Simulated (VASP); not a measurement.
Set up this calculation in VASP 6.6.1, as the native input.

```
Task                   : single point
Functional             : PBE
Potentials or basis    : VASP PAW PBE potentials, release 64 (In_d, Se)
Cutoff                 : 500 eV
k mesh                 : 4 × 4 × 4
Occupations            : gaussian, width 0.1 eV
Spin                   : no spin polarisation
Dipole correction      : no
Further INCAR settings : ALGO = Normal; EDIFF = 1e-06; NBANDS = 30
```

The structure of In3Se lies in POSCAR:

```
In3Se
1.0
    4.7937309883     -0.0010392344      0.0035528640
   -0.0010392344      4.8027233654     -0.0167690621
    0.0035528640     -0.0167690621      4.7742928897
In Se
3 1
Direct
   -0.0016971394      0.5059387232      0.4904018631
    0.4916757581     -0.0037270354      0.4923255439
    0.4998088013      0.4980509728     -0.0035194149
   -0.0060098120     -0.0035348163     -0.0103759147
```

One way to write it, as run:

INCAR

```
SYSTEM = In3Se
PREC = Accurate ; ENCUT = 500
EDIFF = 1E-6 ; ISMEAR = 0
SIGMA = 0.1 ; LREAL = .FALSE.
LASPH = .TRUE. ; NELM = 120
ALGO = Normal ; ISIF = 2
LWAVE = .FALSE. ; LCHARG = .FALSE.
GGA = PE ; NBANDS = 30
GGA_COMPAT = .FALSE.
```

KPOINTS

```
Automatic mesh
0
G
  4 4 4
  0 0 0
```

Potentials or basis: VASP PAW PBE potentials, release 64 (In_d, Se).

The run is started by

```console
$ cat potpaw_PBE.64/In_d/POTCAR potpaw_PBE.64/Se/POTCAR > POTCAR
$ mpirun -np 1 vasp_std > vasp.out
```

Results of the run:

```yaml
Pressure: 0.2 GPa
Largest_force: 0.081 eV/Å
Band_gap_on_the_k_mesh: zero (an odd number of electrons rules out a gap without spin polarisation)
```

Caveat: spin-orbit coupling is left out, which moves the levels of the heavy elements.

Run time: 81 s on 1 thread of Intel Xeon 8481C, with other jobs on the host, peak memory 0.25 GiB.
